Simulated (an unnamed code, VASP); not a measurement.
## KH2 in VASP and in the unnamed code

INCAR

```
SYSTEM = KH2
  ALGO = Normal
  EDIFF = 1E-7
  ENCUT = 520
  GGA = PE
  ISIF = 2
  ISMEAR = 0
  LASPH = .True.
  LCHARG = .True.
  LELF = .True.
  LREAL = .False.
  LVHAR = .True.
  LWAVE = .False.
  NBANDS = 20
  NELM = 100
  PREC = Accurate
  SIGMA = 0.1
```

Contents of KPOINTS:

```
k-points
0
Gamma
  6 6 4
  0 0 0
```

The input POSCAR:

```
KH2
1.0
   -1.9279307229      3.3392739656      0.0000000000
    1.9279307229     -1.1130913219     -4.1936860368
   -5.7837921687     -3.3392739656      0.0000000000
K H
2 4
Direct
    1.0000000000      1.0000000000      1.0000000000
    0.5000000000      0.0000000000      0.5000000000
    0.7924293420      0.5848586840      0.5974764473
    0.2924293420      0.5848586840      0.0974764473
    0.7075706580      0.4151413160      0.9025235527
    0.2075706580      0.4151413160      0.4025235527
```

Input for the unnamed code:

```yaml
crystal:
  lattice:
    - [-1.9279307229, 3.3392739656, 0.0]
    - [1.9279307229, -1.1130913219, -4.1936860368]
    - [-5.7837921687, -3.3392739656, 0.0]
  atoms:
    - { symbol: K, position: [1.0, 1.0, 1.0] }
    - { symbol: K, position: [0.5, 0.0, 0.5] }
    - { symbol: H, position: [0.792429342, 0.584858684, 0.5974764473] }
    - { symbol: H, position: [0.292429342, 0.584858684, 0.0974764473] }
    - { symbol: H, position: [0.707570658, 0.415141316, 0.9025235527] }
    - { symbol: H, position: [0.207570658, 0.415141316, 0.4025235527] }
basis:
  ecutwfc: 420
kpoints:
  mp_grid: { grid: [6, 6, 4] }
hamiltonian:
  xc: pbe
scf:
  occupations: { method: gaussian, width: 0.1 }
output:
  forces: true
  stress: true
  eigenvalues: true
```

Alike in both runs: task single point; functional PBE; k mesh 6 × 6 × 4; occupations gaussian, width 0.1 eV; no spin polarisation.

|  | VASP | unnamed code |
| --- | --- | --- |
| version | VASP 6.6.1 | unnamed code |
| potentials or method | VASP PAW PBE potentials, release 64 (K_sv, H) | scalar-relativistic, plane waves, PAW |
| plane-wave cutoff (eV) | 520 | 420 |
| valence electrons in the cell | 22 | 22 |

|  | VASP | unnamed code | unnamed code less VASP |
| --- | --- | --- | --- |
| gap on the k mesh at the Fermi level (eV) | none | none | - |
| pressure (GPa) | 0.0 | 0.0 | +0.02 |
| rms of the force components (eV/Å) | 0.006 | 0.006 | +0.0003 |

Atom by atom the forces differ by 0.001 eV/Å (rms over components). A gap of «none» marks a metal or a gap that the smearing closes. With one functional, cell and mesh, what is left measures potentials, basis and numerics.

How long it took:

|  | VASP | unnamed code |
| --- | --- | --- |
| wall time | not given | 4.6 s |
| run on | 1 core | 1 thread |
| processor | Intel Xeon 8259CL | Arm Neoverse V1 |
| launch command | `mpirun -np 1 vasp_std > vasp.out` | `dft run input.yaml --threads 1 --pin off --max-ram 2560MiB --backend cpu --events-out ev --progress --plain --runs-dir out` |

Each time is that of a single run on a host shared with other jobs, which can slow it. A run may also have computed things that aren't shown. The unnamed code was a development build. These times show the scale of the cost.
